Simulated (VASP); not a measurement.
Wanted: the native input for a VASP 6.6.1 run.

```
Task                   : single point
Functional             : PBE
Potentials or basis    : VASP PAW PBE potentials, release 64 (Ga_d, P)
Cutoff                 : 500 eV
k mesh                 : 10 × 10 × 10
Occupations            : gaussian, width 0.05 eV
Spin                   : collinear spin, zero start
Starting moments       : [0.0, 0.0] μB
Dipole correction      : no
Further INCAR settings : ALGO = Normal; EDIFF = 1e-06; NBANDS = 20
```

The structure of GaP lies in POSCAR:

```
GaP
1.0
    0.0000000000      2.7527919388      2.7527919388
    2.7527919388      0.0000000000      2.7527919388
    2.7527919388      2.7527919388      0.0000000000
Ga P
1 1
Direct
    0.0000000000      0.0000000000      0.0000000000
    0.7500000000      0.7500000000      0.7500000000
```

The input as run:

INCAR

```
SYSTEM = GaP
PREC = Accurate
ENCUT = 500
EDIFF = 1E-6
ISMEAR = 0
SIGMA = 0.05
LREAL = .False.
LASPH = .True.
NELM = 200
ALGO = Normal
ISIF = 2
LWAVE = .False.
LCHARG = .False.
ISPIN = 2
MAGMOM = 0 0
LORBIT = 11
GGA = PE
NBANDS = 20
GGA_COMPAT = .False.
```

KPOINTS

```
regular mesh
0
Gamma
  10 10 10
  0 0 0
```

Potentials or basis: VASP PAW PBE potentials, release 64 (Ga_d, P).

Command:

```bash
$ cat potpaw_PBE.64/Ga_d/POTCAR potpaw_PBE.64/P/POTCAR > POTCAR
$ mpirun -np 1 vasp_std > vasp.out
```

Results of the run:

```
Pressure                                              : -0.1 GPa
Band gap on the k mesh                                : 1.58 eV
Net moment                                            : 0.00 μB per cell
Valence electrons inside the program's atomic spheres : Ga 11.68; P 2.53
```

It took 2 min on 1 thread of Intel Xeon 8259CL, with other jobs on the host, peak memory 0.21 GiB.
